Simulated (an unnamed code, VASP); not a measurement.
# V3MoSe8 in VASP and in the unnamed code

```
V Mo Se
1.0
     3.55954    0.00000    0.00000
    -1.77977    3.08265    0.00000
     0.00000    0.00000   26.03185
V Mo Se
3 1 8
Direct
  0.00000 0.00000 0.75000
  0.00000 0.00000 0.00000
  0.00000 0.00000 0.25000
  0.00000 0.00000 0.50000
  0.33333 0.66667 0.81250
  0.33333 0.66667 0.06250
  0.33333 0.66667 0.31250
  0.33333 0.66667 0.56250
  0.66667 0.33333 0.93750
  0.66667 0.33333 0.18750
  0.66667 0.33333 0.43750
  0.66667 0.33333 0.68750
```

Alike in both runs: task single point; functional PBE; k mesh 6 × 6 × 1; occupations gaussian, width 0.1 eV; collinear spin.

|  | VASP | unnamed code |
| --- | --- | --- |
| version | VASP 6.6.1 | unnamed code |
| potentials or method | VASP PAW PBE potentials, release 64 (V_sv, Mo_sv, Se) | scalar-relativistic, plane waves, PAW |
| plane-wave cutoff (eV) | 520 | 420 |
| valence electrons in the cell | 101 | 181 |

|  | VASP | unnamed code | unnamed code less VASP |
| --- | --- | --- | --- |
| gap on the k mesh at the Fermi level (eV) | none | none | - |
| pressure (GPa) | -7.9 | -8.0 | -0.09 |
| traceless stress, the component that is largest in VASP (GPa) | 0.61 | 0.59 | -0.014 |
| rms of the force components (eV/Å) | 0.513 | 0.520 | +0.0070 |
| net moment per atom (μB) | 0.28 | 0.28 | 0.000 |
| size of the moment on the site where the two differ most (μB) | 1.36 | 1.31 | -0.054 |

Site moments also hang on the region over which each program counts them. Atom by atom the forces differ by 0.008 eV/Å (rms over components). A gap of «none» marks a metal or a gap that the smearing closes. With one functional, cell and mesh, what is left measures potentials, basis and numerics. VASP's potentials hold 101 valence electrons a cell and the unnamed code's 181, so a difference there can come from the potentials and not from the codes.

Cost of the runs:

|  | VASP | unnamed code |
| --- | --- | --- |
| wall time | not given | 19 s |
| run on | 1 core | 4 threads |
| processor | Intel Xeon 8259CL | Arm Neoverse V1 |
| launch command | `mpirun -np 1 vasp_std > vasp.out` | `dft run input.yaml --threads 4 --pin off --max-ram 8192MiB --backend cpu --events-out ev --progress --plain --runs-dir out` |

Each run was timed once on a shared host, so it is rough. A time includes anything else that the run computed. The unnamed code was a development build.
